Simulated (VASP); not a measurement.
A run of VASP 6.6.1:

File POSCAR:

```
Sn
1.0
    0.0000000000      3.2840539893      3.2840539893
    3.2840539893      0.0000000000      3.2840539893
    3.2840539893      3.2840539893      0.0000000000
Sn
2
Direct
    0.5000000000      0.5000000000      0.5000000000
    0.7500000000      0.7500000000      0.7500000000
```

The input INCAR.step1:

```
PREC = Accurate
ENCUT = 520
ISMEAR = -1
SIGMA = 0.6
LREAL = F
LASPH = T
NELM = 60
NBANDS = 21
GGA = PE
ALGO = Normal
EDIFF = 1E-4
LWAVE = T
LCHARG = F
```

The input INCAR.step2:

```
PREC = Accurate
ENCUT = 520
EDIFF = 1E-7
ISMEAR = -1
SIGMA = 0.6
LREAL = F
LASPH = T
NELM = 60
ALGO = Normal
ISIF = 2
LWAVE = F
LCHARG = F
METAGGA = R2SCAN
LMIXTAU = T
NBANDS = 21
ISTART = 1
```

KPOINTS

```
regular mesh
0
Gamma
  8 8 8
```

Potentials or basis: VASP PAW PBE potentials, release 64 (Sn_d).

The run is started by

```sh
$ cat potpaw_PBE.64/Sn_d/POTCAR > POTCAR
$ cp INCAR.step1 INCAR
$ mpirun -np 1 vasp_std > vasp.out
$ cp INCAR.step2 INCAR
$ mpirun -np 1 vasp_std > vasp.out
```

Hardware: 1 thread of Intel Xeon 8481C, with other jobs on the host.

**Question.** Estimate the wall time of this run.

**Answer.** Wall time 110 s on 1 thread of Intel Xeon 8481C, on a shared host, peak memory 0.23 GiB. Counts: k points 29.
